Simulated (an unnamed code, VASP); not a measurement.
## Two plane-wave programs on Ti2Ag

INCAR

```
SYSTEM = Ti2Ag
PREC = Accurate ; ENCUT = 500
EDIFF = 1E-6 ; ISMEAR = 0
SIGMA = 0.1 ; LREAL = .False.
LASPH = .True. ; NELM = 120
ALGO = Normal ; ISIF = 2
LWAVE = .False. ; LCHARG = .False.
GGA = PE ; NBANDS = 24
GGA_COMPAT = .False.
```

The input KPOINTS:

```
regular mesh
0
Gamma
  6 6 4
  0 0 0
```

Contents of POSCAR:

```
Ti2Ag
1.0
    2.8120961700      0.0000000000      0.0000000000
    0.0000000000      2.8120961700      0.0000000000
    0.0000000000      0.0000000000      5.8020602900
Ti Ag
2 1
Direct
    0.5000000000      0.5000000000      0.2949999900
    0.5000000000      0.5000000000      0.7050000100
    0.0000000000      0.0000000000      0.0000000000
```

Input for the unnamed code:

```yaml
crystal:
  lattice:
    - [2.81209617, 0.0, 0.0]
    - [0.0, 2.81209617, 0.0]
    - [0.0, 0.0, 5.80206029]
  atoms:
    - { symbol: Ti, position: [0.5, 0.5, 0.29499999] }
    - { symbol: Ti, position: [0.5, 0.5, 0.70500001] }
    - { symbol: Ag, position: [0.0, 0.0, 0.0] }
basis:
  ecutwfc: 420
kpoints:
  mp_grid: { grid: [6, 6, 4] }
hamiltonian:
  xc: pbe
scf:
  occupations: { method: gaussian, width: 0.1 }
  lower_state_search: "off"
output:
  forces: true
  stress: true
  eigenvalues: true
```

Alike in both runs: task single point; functional PBE; k mesh 6 × 6 × 4; occupations gaussian, width 0.1 eV; no spin polarisation.

|  | VASP | unnamed code |
| --- | --- | --- |
| version | VASP 6.6.1 | unnamed code |
| potentials or method | VASP PAW PBE potentials, release 64 (Ti_sv, Ag) | scalar-relativistic, plane waves, PAW |
| plane-wave cutoff (eV) | 500 | 420 |
| valence electrons in the cell | 35 | 43 |

|  | VASP | unnamed code | unnamed code less VASP |
| --- | --- | --- | --- |
| gap on the k mesh at the Fermi level (eV) | none | none | - |
| pressure (GPa) | 28.4 | 28.7 | +0.29 |
| traceless stress, the component that is largest in VASP (GPa) | 10.62 | 10.49 | -0.132 |
| rms of the force components (eV/Å) | 0.839 | 0.859 | +0.0203 |

Atom by atom the forces differ by 0.020 eV/Å (rms over components). A gap of «none» marks a metal or a gap that the smearing closes. Both programs put the cell under a high pressure, so it lies far from rest at this level. The functional is the same, so the differences come from potentials, cutoffs and numerics. VASP's potentials hold 35 valence electrons a cell and the unnamed code's 43, so a difference there can come from the potentials and not from the codes.

The k mesh is coarse, so the values compare programs but aren't converged.

How long it took:

|  | unnamed code | VASP |
| --- | --- | --- |
| wall time | 1.4 s | not given |
| run on | 1 thread | 1 core |
| processor | Arm Neoverse V2 | Intel Xeon 8481C |
| launch command | `dft run input.yaml --threads 1 --pin off --max-ram 2560MiB --backend cpu --events-out ev --progress --plain --runs-dir out` | `mpirun -np 1 vasp_std > vasp.out` |

Each time is that of a single run on a host shared with other jobs, which can slow it. A time includes anything else that the run computed. The unnamed code was a development build.
